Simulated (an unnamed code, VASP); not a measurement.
# CsBr: VASP beside the unnamed code

```
Cs Br
1.0
     0.00000    4.13228    4.13228
     4.13228    0.00000    4.13228
     4.13228    4.13228    0.00000
Cs Br
1 1
Direct
  0.00000 0.00000 0.00000
  0.25000 0.25000 0.25000
```

Alike in both runs: task single point; functional r2SCAN; k mesh 4 × 4 × 4; no spin polarisation.

|  | VASP | unnamed code |
| --- | --- | --- |
| version | VASP 6.6.1 | unnamed code |
| potentials or method | VASP PAW PBE potentials, release 64 (Cs_sv, Br) | plane waves, PAW |
| plane-wave cutoff (eV) | 550 | 500 |
| occupations | gaussian, width 0.01 eV | fixed |
| valence electrons in the cell | 16 | 16 |

```tsv
	VASP	unnamed code	unnamed code less VASP
gap on the k mesh at the Fermi level (eV)	4.53	4.53	+0.005
pressure (GPa)	-0.2	-0.2	-0.01
```

VASP's potentials were made for PBE, not for r2SCAN.

Neither program's run includes spin-orbit coupling.

Time and hardware:

|  | VASP | unnamed code |
| --- | --- | --- |
| wall time | not given | 4.3 s |
| run on | 1 core | 2 threads |
| processor | Intel Xeon Platinum 8375C (Ice Lake) | Intel Xeon Platinum 8259CL (Skylake/Cascade Lake) |
| launch command | `mpirun -np 1 vasp_std > vasp.out` | `dft run input.yaml --threads 2 --pin off --max-ram 2764MiB --backend cpu --events-out ev --progress --plain --runs-dir out` |

Each run was timed once on a host shared with other jobs, which can slow it. A time includes anything else that the run computed. The unnamed code was a development build.
